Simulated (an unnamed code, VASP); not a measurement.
Cu8H: VASP beside the unnamed code

```xyz
9
Lattice="0.0000 3.6646 3.6646 3.6646 0.0000 3.6646 3.6646 3.6646 0.0000" Properties=species:S:1:pos:R:3 pbc="T T T"
Cu    0.0000    0.0000    0.0000
Cu    1.8323    1.8323   -0.0283
Cu    1.8323   -0.0283    1.8323
Cu    3.6929    1.8323    1.8323
Cu   -0.0283    1.8323    1.8323
Cu    1.8323    3.6929    1.8323
Cu    1.8323    1.8323    3.6929
Cu    3.6646    3.6646    3.6646
H     1.8323    1.8323    1.8323
```

Alike in both runs: functional PBE; k mesh 8 × 8 × 8; occupations gaussian, width 0.1 eV; no spin polarisation.

The unnamed code relaxed the structure, and its values are those at the end. VASP's run is a single point on that final structure, the one shown.

```csv
,VASP,unnamed code
version,VASP 6.6.1,unnamed code
potentials or method,"VASP PAW PBE potentials, release 64 (Cu, H), cutoff 520 eV","scalar-relativistic, plane waves, PAW"
valence electrons in the cell,89,153
```

```csv
,VASP,unnamed code,unnamed code less VASP
gap on the k mesh at the Fermi level (eV),none,none,-
pressure (GPa),0.5,0.0,-0.47
rms of the force components (eV/Å),0.004,0.000,-0.0040
```

A gap of «none» marks a metal or a gap that the smearing closes. VASP's potentials hold 89 valence electrons a cell and the unnamed code's 153, so a difference there can come from the potentials and not from the codes.

Time and hardware:

- unnamed code: 38 s of wall time on 2 threads of an Arm Neoverse V2, started by `dft run input.yaml --threads 2 --pin off --max-ram 5120MiB --backend cpu --events-out ev --progress --plain --runs-dir out`.

Each time is that of a single run on a shared host, so it is rough. The unnamed code's time covers its whole relaxation, of 4 steps. The unnamed code was a development build. These times show the scale of the cost.
